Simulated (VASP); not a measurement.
Wanted: the native input for a VASP 6.6.1 run.

```
Task                   : single point
Functional             : LDA
Potentials or basis    : VASP PAW LDA potentials, release 64 (Nb_sv)
Cutoff                 : 500 eV
k mesh                 : 6 × 6 × 6
Occupations            : methfessel-paxton, width 0.1 eV
Spin                   : no spin polarisation
Dipole correction      : no
Further INCAR settings : ALGO = Normal; EDIFF = 1e-06; NBANDS = 34
```

The structure of Nb lies in POSCAR:

```
Nb
1.0
    4.1423150630      0.0000000000      0.0000000000
    0.0000000000      4.1423150630      0.0000000000
    0.0000000000      0.0000000000      4.1423150630
Nb
4
Direct
    0.0000000000      0.0000000000      0.0000000000
    0.0000000000      0.5000000000      0.5000000000
    0.5000000000      0.0000000000      0.5000000000
    0.5000000000      0.5000000000      0.0000000000
```

This isn't the form of Nb at room conditions, which is bcc.

The input as run:

INCAR

```
SYSTEM = Nb
PREC = Accurate ; ENCUT = 500
EDIFF = 1E-6 ; ISMEAR = 1
SIGMA = 0.1 ; LREAL = .False.
LASPH = .True. ; NELM = 120
ALGO = Normal ; ISIF = 2
LWAVE = .False. ; LCHARG = .False.
NBANDS = 34 ; GGA_COMPAT = .False.
```

KPOINTS

```
regular mesh
0
Gamma
  6 6 6
  0 0 0
```

Potentials or basis: VASP PAW LDA potentials, release 64 (Nb_sv).

Run with:

```sh
$ cat potpaw_LDA.64/Nb_sv/POTCAR > POTCAR
$ mpirun -np 1 vasp_std > vasp.out
```

Results of the run:

```json
{"Pressure": "0.0 GPa", "Band gap on the k mesh": "zero (bands 26 and 27 overlap by 1.64 eV)"}
```

It took 62 s on 1 thread of Intel(R) Xeon(R) Processor (Emerald Rapids), with other jobs on the host, peak memory 0.16 GiB.
